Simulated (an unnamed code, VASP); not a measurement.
## One calculation of Ba, two programs

INCAR

```
SYSTEM = Ba
PREC     = Accurate       ! precision mode
ENCUT    = 520            ! plane-wave cutoff, eV
EDIFF    = 1E-6           ! SCF threshold, eV
ISMEAR   = -1             ! smearing method
SIGMA    = 0.1            ! smearing width, eV
LREAL    = .False.        ! projectors in reciprocal space
LASPH    = .True.         ! aspherical terms in the spheres
NELM     = 60             ! most SCF steps
ALGO     = Normal         ! electronic algorithm
ISIF     = 2              ! what is computed and relaxed
LWAVE    = .False.        ! write WAVECAR
LCHARG   = .False.        ! write CHGCAR
GGA      = PS             ! functional
NBANDS   = 17             ! bands
```

KPOINTS

```
Automatic mesh
0
Gamma
  10 10 7
  0 0 0
```

Contents of POSCAR:

```
Ba
1.0
   -3.6853240576      3.6846331012      2.0007038245
    3.6846331012     -3.6853240576      2.0007038245
    3.6880575346      3.6880575346     -2.0019693125
Ba
2
Direct
    0.0000574914      0.9999425086      0.0000000000
    0.7499425086      0.2500574914      0.5000000000
```

Input for the unnamed code:

```yaml
crystal:
  lattice:
    - [-3.6853240576, 3.6846331012, 2.0007038245]
    - [3.6846331012, -3.6853240576, 2.0007038245]
    - [3.6880575346, 3.6880575346, -2.0019693125]
  atoms:
    - { symbol: Ba, position: [5.74914e-05, 0.9999425086, 0.0] }
    - { symbol: Ba, position: [0.7499425086, 0.2500574914, 0.5] }
hamiltonian:
  xc: pbesol
  pseudopotentials:
    kind: paw
    paw:
      Ba: "pseudopotentials/Ba.paw"
basis:
  ecutwfc: 420
  fft_grid_basis: typed
kpoints:
  mp_grid: { grid: [10, 10, 7], shift: [0, 0, 0] }
magnetization:
  spin_polarized: false
scf:
  occupations: { method: fermi_dirac, width: 0.1 }
  lower_state_search: "off"
output:
  stress: true
```

Alike in both runs: task single point; functional PBEsol; k mesh 10 × 10 × 7; occupations fermi-dirac, width 0.1 eV; no spin polarisation.

|  | VASP | unnamed code |
| --- | --- | --- |
| version | VASP 6.6.1 | unnamed code |
| potentials or method | VASP PAW PBE potentials, release 64 (Ba_sv) | plane waves (420 eV) with PAW, scalar-relativistic |
| plane-wave cutoff (eV) | 520 | 420 |
| valence electrons in the cell | 20 | 20 |

VASP gave:

| Property | Result |
| --- | --- |
| pressure (GPa) | 0.2 |

Q: Which values does the unnamed code return?

A: Pressure (GPa): 0.0.

VASP's potentials were made for PBE, not for PBEsol, and the unnamed code warns of the same on its side.

Spin-orbit coupling is off throughout.
